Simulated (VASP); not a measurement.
# VN in VASP: single point with PBEsol

Aim: the single point of VN with PBEsol.

Program: VASP 6.6.1. These are calculated values, not measurements. Logs are shortened: lines on timing, memory, paths and dates and some standing lists are left out, and cuts for length are marked.

## 1. The cell of the first run

The cell holds a slab with vacuum, 10 atoms: a = 2.880 Å, b = 2.880 Å, c = 25.582 Å, α = 90.00°, β = 90.00°, γ = 120.00°.

## 2. Single point, PBEsol

Input file INCAR:

```
SYSTEM = VN
ALGO     = Normal         ! electronic algorithm
DIPOL    = 0.5 0.5 0.500
EDIFF    = 1E-6           ! SCF threshold, eV
ENCUT    = 520            ! plane-wave cutoff, eV
GGA      = PS             ! functional
IDIPOL   = 3            
ISIF     = 2              ! what is computed and relaxed
ISMEAR   = 0              ! smearing method
LASPH    = .True.         ! aspherical terms in the spheres
LCHARG   = .True.         ! write CHGCAR
LDIPOL   = .True.       
LELF     = .True.         ! ELF
LREAL    = .False.        ! projectors in reciprocal space
LVACPOTAV= .True.       
LVHAR    = .True.       
LWAVE    = .False.        ! write WAVECAR
NBANDS   = 56             ! bands
NELM     = 60             ! most SCF steps
PREC     = Accurate       ! precision mode
SIGMA    = 0.1            ! smearing width, eV
```

Input file KPOINTS:

```
k-points
0
Gamma
  12 12 1
  0 0 0
```

Input file POSCAR:

```
VN
1.0
    2.8799338781      0.0000000000      0.0000000000
   -1.4399669391      2.4940958997      0.0000000000
    0.0000000000      0.0000000000     25.5815527416
N V
5 5
Direct
    0.3333333333      0.6666666667      0.2931800144
    0.0000000000      0.0000000000      0.3851000080
    0.6666666667      0.3333333333      0.4770200016
    0.3333333333      0.6666666667      0.5689399952
    0.0000000000      0.0000000000      0.6608599888
    0.6666666667      0.3333333333      0.3391400112
    0.3333333333      0.6666666667      0.4310600048
    0.0000000000      0.0000000000      0.5229799984
    0.6666666667      0.3333333333      0.6148999920
    0.3333333333      0.6666666667      0.7068199856
```

Potentials or basis: VASP PAW PBE potentials, release 64 (N, V_sv).

Command:

```
cat potpaw_PBE.64/N/POTCAR potpaw_PBE.64/V_sv/POTCAR > POTCAR
mpirun -np 1 vasp_std > vasp.out
```

OUTCAR:

```text
SYSTEM = VN
   EDIFF = 1E-6
   ENCUT = 520
   GGA = PS
   ISIF = 2
   ISMEAR = 0
   LASPH = .True.
   LREAL = .False.
   NELM = 60
   PREC = Accurate

 ion  position               nearest neighbor table
   1  0.333  0.667  0.293-   6 2.04   6 2.04   6 2.04
   2  0.000  0.000  0.385-   6 2.04   7 2.04   6 2.04   7 2.04   6 2.04   7 2.04
   3  0.667  0.333  0.477-   7 2.04   8 2.04   7 2.04   8 2.04   8 2.04   7 2.04
   4  0.333  0.667  0.569-   9 2.04   8 2.04   9 2.04   8 2.04   8 2.04   9 2.04
   5  0.000  0.000  0.661-   9 2.04  10 2.04   9 2.04  10 2.04   9 2.04  10 2.04
   6  0.667  0.333  0.339-   1 2.04   2 2.04   1 2.04   2 2.04   2 2.04   1 2.04   7 2.88   7 2.88
                             7 2.88
   7  0.333  0.667  0.431-   3 2.04   2 2.04   3 2.04   2 2.04   2 2.04   3 2.04   6 2.88   8 2.88
                             6 2.88   8 2.88   8 2.88   6 2.88
   8  0.000  0.000  0.523-   3 2.04   4 2.04   3 2.04   4 2.04   3 2.04   4 2.04   7 2.88   9 2.88
                             7 2.88   9 2.88   7 2.88   9 2.88
   9  0.667  0.333  0.615-   4 2.04   5 2.04   4 2.04   5 2.04   5 2.04   4 2.04  10 2.88   8 2.88
                            10 2.88   8 2.88   8 2.88  10 2.88
  10  0.333  0.667  0.707-   5 2.04   5 2.04   5 2.04   9 2.88   9 2.88   9 2.88

  LATTYP: Found a hexagonal cell.
 ALAT       =     2.8799338781
 C/A-ratio  =     8.8826875284

  Lattice vectors:

 A1 = (   2.8799338781,   0.0000000000,   0.0000000000)
 A2 = (  -1.4399669391,   2.4940958997,   0.0000000000)
 A3 = (   0.0000000000,   0.0000000000,  25.5815527416)

Analysis of symmetry for initial positions (statically):
=====================================================================
 Subroutine PRICEL returns:
 Original cell was already a primitive cell.

 Routine SETGRP: Setting up the symmetry group for a
 hexagonal supercell.

 Subroutine GETGRP returns: Found  6 space group operations
 (whereof  6 operations were pure point group operations)
 out of a pool of 24 trial point group operations.

The static configuration has the point symmetry C_3v.

Analysis of symmetry for dynamics (positions and initial velocities):
=====================================================================
 Subroutine PRICEL returns:
 Original cell was already a primitive cell.

 Routine SETGRP: Setting up the symmetry group for a
 hexagonal supercell.

 Subroutine GETGRP returns: Found  6 space group operations
 (whereof  6 operations were pure point group operations)
[... 125 lines left out ...]
   EMIN   =  10.00;   EMAX   =-10.00  energy-range for DOS
   EFERMI =   0.00;   METHOD = LEGACY
   ISMEAR =     0;   SIGMA  =   0.10  broadening in eV -4-tet -1-fermi 0-gaus
   EFERMI_NEDOS =   21; number of points for ismear=-14 and -15
   IALGO  =     38    algorithm
   IMIX   =      4    mixing-type and parameters
     AMIX     =   0.40;   BMIX     =  1.00
     AMIX_MAG =   1.60;   BMIX_MAG =  1.00
  volume/ion in A,a.u.               =      18.37       124.00
  Fermi-wavevector in a.u.,A,eV,Ry     =   1.290471  2.438636 22.657981  1.665315
  Thomas-Fermi vector in A             =   2.422300
   LORBIT       =      0    0 simple, 1 ext, 2 COOP (PROOUT), +10 PAW based schemes
   GGA     = PS    functional components
   LHFCALC =     F    Hartree Fock is set to
   AEXX    =    0.0000 exact exchange contribution
   IVDW    =     0    specifies the selected vdW correction
   LEPSILON=     F    determine dielectric tensor
   LRPA    =     F    only Hartree local field effects (RPA)
 non-spin polarized calculation
 Gauss-broadening in eV      SIGMA  =   0.10
  energy-cutoff  :      520.00
  volume of cell :      183.75
 maximum number of plane-waves:      5039
 NGX is ok and might be reduce to    24
   NGX = 11   NGY = 11   NGZ = 95

 dipolmoment           0.000000      0.000000      1.524992 electrons x Angstroem

 number of electron      90.0000018 magnetization

 dipolmoment           0.000000      0.000000     -0.095785 electrons x Angstroem

 Free energy of the ion-electron system (eV)
  ---------------------------------------------------
  ext. energy  EPLUGINS =         0.00000000
  ---------------------------------------------------
  free energy    TOTEN  =       -99.17919873 eV

  energy without entropy =      -99.14109076  energy(sigma->0) =      -99.16014475

 E-fermi :   2.2776     XC(G=0):  -7.3303

 val. band max:        2.2648500564   @ k =   0.2500   0.0000   0.0000
 cond. band min:       2.2802157196   @ k =   0.3333   0.1667   0.0000
 fundamental gap:      0.0153656632
 Fermi energy:         2.2776355983

 k-point     1 :       0.0000    0.0000    0.0000
  band No.  band energies     occupation
      1     -62.9745      2.00000
      2     -62.8380      2.00000
      3     -62.7851      2.00000
      4     -62.7463      2.00000
      5     -62.1669      2.00000
      6     -37.1537      2.00000
[... 1110 lines left out ...]
     55       3.9624      0.00000
     56       4.0544      0.00000

------------------------ aborting loop because EDIFF is reached ----------------------------------------

  FORCE on cell =-STRESS in cart. coord.  units (eV):
  Direction    XX          YY          ZZ          XY          YZ          ZX
  --------------------------------------------------------------------------------------
  -------------------------------------------------------------------------------------
  Total       -4.7729495     -4.7729495     -5.7977131      0.0000000      0.0000000      0.0000000
  in kB      -41.6173914    -41.6173914    -50.5527445      0.0000000      0.0000000      0.0000000
  external PRESSURE =     -44.5958424 kB  Pullay stress =       0.0000000 kB

 VOLUME and BASIS-vectors are now :
 -----------------------------------------------------------------------------
  energy-cutoff  :      520.00
  volume of cell :      183.75
      direct lattice vectors                 reciprocal lattice vectors
     2.879933878  0.000000000  0.000000000     0.347230194  0.200473446  0.000000000
    -1.439966939  2.494095900  0.000000000     0.000000000  0.400946892  0.000000000
     0.000000000  0.000000000 25.581552742     0.000000000  0.000000000  0.039090669

 POSITION                                       TOTAL-FORCE (eV/Angst)
 -----------------------------------------------------------------------------------
     -0.00000      1.66273      7.50000        -0.000000      0.000000      3.785220
      0.00000      0.00000      9.85146        -0.000000     -0.000000      0.450619
      1.43997      0.83137     12.20291        -0.000000     -0.000000      0.240016
     -0.00000      1.66273     14.55437        -0.000000     -0.000000      0.253112
      0.00000      0.00000     16.90582         0.000000     -0.000000      1.753750
      1.43997      0.83137      8.67573         0.000000     -0.000000     -4.213222
     -0.00000      1.66273     11.02718         0.000000     -0.000000     -0.389257
      0.00000      0.00000     13.37864         0.000000     -0.000000     -0.061020
      1.43997      0.83137     15.73010        -0.000000     -0.000000      0.104565
     -0.00000      1.66273     18.08155        -0.000000      0.000000     -1.923783
 -----------------------------------------------------------------------------------
    total drift:                                0.000000     -0.000000      0.000077

  FREE ENERGIE OF THE ION-ELECTRON SYSTEM (eV)
  ---------------------------------------------------
  free  energy   TOTEN  =       -99.1791987343 eV

  energy  without entropy=      -99.1410907626  energy(sigma->0) =      -99.16014475

 vacuum level on the upper side and lower side of the slab         7.240         9.653
```

stdout:

```text
POSCAR found type information on POSCAR N V
 POSCAR found :  2 types and      10 ions
 scaLAPACK will be used
 -----------------------------------------------------------------------------
|                                                                             |
[... 23 lines left out ...]
|     field-free region was found. Please increase the size of  your cell     |
|     in the dimension of the dipole correction to obtain accurate            |
|     workfunction values.                                                    |
|                                                                             |
 -----------------------------------------------------------------------------
```

Run time: 16 min. Hardware: 1 thread of Intel Xeon Platinum 8375C at 2.90GHz (Ice Lake), shared host; peak memory 0.38 GiB.

Results:

```
Free energy            : -99.1792 eV
Largest force          : 4.213 eV/Å
Band gap on the k mesh : zero (bands 45 and 46 overlap by 0.96 eV)
```

Forces on the atoms (eV/Å):
```
N    0.000  0.000  3.785
N    0.000  0.000  0.451
N    0.000  0.000  0.240
N    0.000  0.000  0.253
N    0.000  0.000  1.754
V    0.000  0.000 -4.213
V    0.000  0.000 -0.389
V    0.000  0.000 -0.061
V    0.000  0.000  0.105
V    0.000  0.000 -1.924
```

Levels at points of the mesh, in eV from the Fermi level:
```
           k point  band 42  band 43  band 44  band 45  band 46  band 47
(0.00, 0.00, 0.00)    -1.18    -1.15    -0.84    -0.84    -0.59    -0.30
(0.50, 0.00, 0.00)    -1.44    -0.56    -0.16     0.22     0.61     0.69
```

Caveat: the PAW data sets were made with another functional, which shifts forces and pressure a little; the run has no spin polarisation.
